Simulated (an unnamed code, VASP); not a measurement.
La: VASP beside the unnamed code

```
La
1.0
     3.78717    0.00000    0.00000
    -1.89358    3.27978    0.00000
     0.00000    0.00000   12.06209
La
4
Direct
  0.00000 0.00000 0.00000
  0.00000 0.00000 0.50000
  0.33333 0.66667 0.75000
  0.66667 0.33333 0.25000
```

Alike in both runs: task single point; functional r2SCAN; k mesh 10 × 10 × 3; occupations fermi-dirac, width 0.03 eV; no spin polarisation.

|  | VASP | unnamed code |
| --- | --- | --- |
| version | VASP 6.6.1 | unnamed code |
| potentials or method | VASP PAW PBE potentials, release 64 (La) | plane waves (500 eV) with PAW, scalar-relativistic |
| plane-wave cutoff (eV) | 520 | 500 |
| valence electrons in the cell | 44 | 44 |

VASP gave:

| Property | Result |
| --- | --- |
| pressure (GPa) | 0.1 |
| traceless stress, the component that is largest in VASP (GPa) | -0.11 |

Task: What did the unnamed code give for the same quantities?

Result: Pressure (GPa): 0.0; traceless stress, the component that is largest in VASP (GPa): -0.12.

VASP's potentials were made for PBE, not for r2SCAN. With one functional, cell and mesh, what is left measures potentials, basis and numerics.

Neither program's run includes spin-orbit coupling.

Run times:

|  | VASP | unnamed code |
| --- | --- | --- |
| wall time | not given | 6.8 s |
| run on | 1 core | 2 threads |
| processor | AMD EPYC 9R45 (Zen 5) | Intel Xeon Platinum 8488C (Sapphire Rapids) |
| launch command | `mpirun -np 1 vasp_std > vasp.out` | `dft run input.yaml --threads 2 --pin off --max-ram 5120MiB --backend cpu --events-out ev --progress --plain --runs-dir out` |

Each run was timed once on a host shared with other jobs, which can slow it. A time includes anything else that the run computed. The unnamed code was a development build. These times show the scale of the cost.
